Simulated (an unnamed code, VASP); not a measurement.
**Rb2MgGaC6N6: VASP beside the unnamed code**

Contents of INCAR:

```
PREC     = Accurate       # precision mode
ENCUT    = 600            # plane-wave cutoff, eV
EDIFF    = 1E-7           # SCF threshold, eV
ISMEAR   = 0              # smearing method
SIGMA    = 0.1            # smearing width, eV
LREAL    = Auto         
LASPH    = T              # aspherical terms in the spheres
NELM     = 80             # most SCF steps
ALGO     = Normal         # electronic algorithm
ISIF     = 3              # what is computed and relaxed
LWAVE    = F              # write WAVECAR
LCHARG   = F              # write CHGCAR
GGA      = PE             # functional
IBRION   = 2              # ionic algorithm
NSW      = 100            # ionic steps
EDIFFG   = -0.01          # ionic threshold
```

KPOINTS

```
regular mesh
0
Gamma
  6 6 6
```

File POSCAR:

```
Rb2MgGaC6N6
1.0
    0.0000000000      5.4545729166      5.4545729166
    5.4545729166      0.0000000000      5.4545729166
    5.4545729166      5.4545729166      0.0000000000
Rb Mg Ga C N
2 1 1 6 6
Direct
    0.2500000000      0.2500000000      0.2500000000
    0.7500000000      0.7500000000      0.7500000000
    0.0000000000      0.0000000000      0.0000000000
    0.5000000000      0.5000000000      0.5000000000
    0.7935505894      0.2064494106      0.2064494106
    0.2064494106      0.7935505894      0.2064494106
    0.2064494106      0.2064494106      0.7935505894
    0.2064494106      0.7935505894      0.7935505894
    0.7935505894      0.2064494106      0.7935505894
    0.7935505894      0.7935505894      0.2064494106
    0.6853906557      0.3146093443      0.3146093443
    0.3146093443      0.6853906557      0.3146093443
    0.3146093443      0.3146093443      0.6853906557
    0.3146093443      0.6853906557      0.6853906557
    0.6853906557      0.3146093443      0.6853906557
    0.6853906557      0.6853906557      0.3146093443
```

Input for the unnamed code:

```yaml
crystal:
  lattice:
    - [0.0, 5.4545729166, 5.4545729166]
    - [5.4545729166, 0.0, 5.4545729166]
    - [5.4545729166, 5.4545729166, 0.0]
  atoms:
    - { symbol: Rb, position: [0.25, 0.25, 0.25] }
    - { symbol: Rb, position: [0.75, 0.75, 0.75] }
    - { symbol: Mg, position: [0.0, 0.0, 0.0] }
    - { symbol: Ga, position: [0.5, 0.5, 0.5] }
    - { symbol: C, position: [0.7935505894, 0.2064494106, 0.2064494106] }
    - { symbol: C, position: [0.2064494106, 0.7935505894, 0.2064494106] }
    - { symbol: C, position: [0.2064494106, 0.2064494106, 0.7935505894] }
    - { symbol: C, position: [0.2064494106, 0.7935505894, 0.7935505894] }
    - { symbol: C, position: [0.7935505894, 0.2064494106, 0.7935505894] }
    - { symbol: C, position: [0.7935505894, 0.7935505894, 0.2064494106] }
    - { symbol: "N", position: [0.6853906557, 0.3146093443, 0.3146093443] }
    - { symbol: "N", position: [0.3146093443, 0.6853906557, 0.3146093443] }
    - { symbol: "N", position: [0.3146093443, 0.3146093443, 0.6853906557] }
    - { symbol: "N", position: [0.3146093443, 0.6853906557, 0.6853906557] }
    - { symbol: "N", position: [0.6853906557, 0.3146093443, 0.6853906557] }
    - { symbol: "N", position: [0.6853906557, 0.6853906557, 0.3146093443] }
basis:
  ecutwfc: 420
kpoints:
  mp_grid: { grid: [6, 6, 6] }
hamiltonian:
  xc: pbe
scf:
  occupations: { method: gaussian, width: 0.1 }
output:
  forces: true
  stress: true
  eigenvalues: true
relax:
  adjacent_minimum: "off"
  f_tol: 0.01
  max_steps: 80
  cell: { stress_tol: 0.05 }
```

Alike in both runs: task relaxation of cell and atoms; functional PBE; k mesh 6 × 6 × 6; occupations gaussian, width 0.1 eV; no spin polarisation.

|  | VASP | unnamed code |
| --- | --- | --- |
| version | VASP 6.6.1 | unnamed code |
| potentials or method | VASP PAW PBE potentials, release 64 (Rb_sv, Mg, Ga_d, C, N) | scalar-relativistic, plane waves, PAW |
| plane-wave cutoff (eV) | 600 | 420 |
| valence electrons in the cell | 87 | 95 |

```tsv
	VASP	unnamed code	unnamed code less VASP
gap on the k mesh at the Fermi level, each at its own relaxed structure (eV)	none	none	-
relaxed volume (Å³/atom)	20.33	20.38	+0.046
relaxed length of the cell vector where the two differ most in proportion (Å)	7.720	7.726	+0.0058
```

A gap of «none» marks a metal or a gap that the smearing closes. VASP's potentials hold 87 valence electrons a cell and the unnamed code's 95, so a difference there can come from the potentials and not from the codes.

Noted on VASP's run: the standard files for N, O and F lose accuracy on very short bonds.

Time and hardware:

- unnamed code: 33 s of wall time on 1 thread of an AMD EPYC 9R45 (Zen 5), started by `dft run input.yaml --threads 1 --pin off --max-ram 2560MiB --backend cpu --events-out ev --progress --plain --runs-dir out`.

Each time is that of a single run on a shared host, so it is rough. The unnamed code's time covers its whole relaxation, of 4 steps. The unnamed code was a development build.
